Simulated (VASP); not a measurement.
Input of a VASP 6.6.1 run:

File INCAR:

```
SYSTEM = ZnSi11N15
PREC = Accurate
ENCUT = 520
EDIFF = 1E-6
ISMEAR = -1
SIGMA = 0.01
LREAL = .False.
LASPH = .True.
NELM = 120
ALGO = Normal
ISIF = 2
LWAVE = .False.
LCHARG = .False.
GGA = PS
NBANDS = 84
NELECT = 130.0
GGA_COMPAT = .False.
```

Contents of KPOINTS:

```
Automatic mesh
0
Gamma
  1 1 1
  0.25 0.25 0.25
```

File POSCAR:

```
ZnSi11N15
1.0
    7.6633883300      0.0000000000      0.0000000000
   -3.8316941700      6.6366889800      0.0000000000
    0.0000000000      0.0000000000      5.8522780000
Si N Zn
11 15 1
Direct
    0.2567736300      0.8484951500      0.3922034000
    0.3953207700      0.2333148400      0.1311712900
    0.8296203800      0.5890956200      0.1315258800
    0.1678569300      0.4176907000      0.3701351900
    0.5942036200      0.7585032500      0.3652517500
    0.7708365200      0.1694470900      0.1250309100
    0.2463628300      0.8362695700      0.8742250100
    0.8730790200      0.6658546800      0.6281075100
    0.1670452300      0.4093802600      0.8783614500
    0.5913255100      0.7597406200      0.8804234100
    0.7773872300      0.1501106800      0.6127645900
    0.3411875500      0.6786711400      0.3795123200
    0.6623958300      0.3276264300      0.1421567800
    0.9849763500      0.6947831600      0.3737918400
    0.3168045200      0.9770170300      0.1296494300
    0.6617822300      0.6793716100      0.1207533200
    0.3115653300      0.3088568100      0.3570256900
    0.0207527400      0.3616325900      0.1226547300
    0.7453771000      0.0160571000      0.3595772800
    0.3371770000      0.6703002700      0.8756445000
    0.9783518600      0.6865070300      0.8845628200
    0.5802398600      1.1903029100      0.5659435300
    0.6611577100      0.6818976400      0.6252838200
    0.3024514800      0.2910780300      0.8981816800
    0.0250403500      0.3458863900      0.6237780400
    0.7156063800      0.0220509800      0.8737985600
    0.4485214100      0.3258434500      0.6338128500
```

Potentials or basis: VASP PAW PBE potentials, release 64 (Si, N, Zn).

Launch:

```sh
$ cat potpaw_PBE.64/Si/POTCAR potpaw_PBE.64/N/POTCAR potpaw_PBE.64/Zn/POTCAR > POTCAR
$ mpirun -np 1 vasp_std > vasp.out
```

Estimate the largest force.

0.330 eV/Å.

Forces in eV/Å, atoms in the order of the input:
```
Si  -0.024 -0.032 -0.219
Si  -0.155  0.177  0.231
Si  -0.082 -0.089 -0.077
Si   0.052 -0.058  0.073
Si   0.100 -0.140 -0.028
Si   0.094  0.038 -0.076
Si   0.056 -0.111  0.255
Si   0.050 -0.083 -0.066
Si  -0.172  0.040 -0.119
Si   0.014 -0.072  0.032
Si   0.178  0.121 -0.079
N   -0.049  0.007  0.063
N    0.092  0.055 -0.180
N    0.078 -0.024  0.228
N    0.034 -0.144 -0.109
N    0.012  0.061  0.013
N    0.197  0.005 -0.018
N   -0.131 -0.041  0.082
N   -0.169  0.085  0.018
N   -0.111  0.114 -0.003
N    0.171  0.041 -0.147
N   -0.087  0.046  0.127
N   -0.063  0.033  0.016
N    0.172 -0.070 -0.014
N   -0.136 -0.014  0.081
N   -0.015  0.102  0.133
Zn  -0.105 -0.046 -0.214
```

Caveat: the cell carries a net charge on a neutralising background, which shifts energy and pressure; the PAW data sets were made with another functional, which shifts forces and pressure a little.

Cost: the PBEsol single point behind this (27 atoms in its input) took 4.5 min of wall time on one MPI rank of Intel Xeon Platinum 8375C (Ice Lake). The host was shared with other jobs.
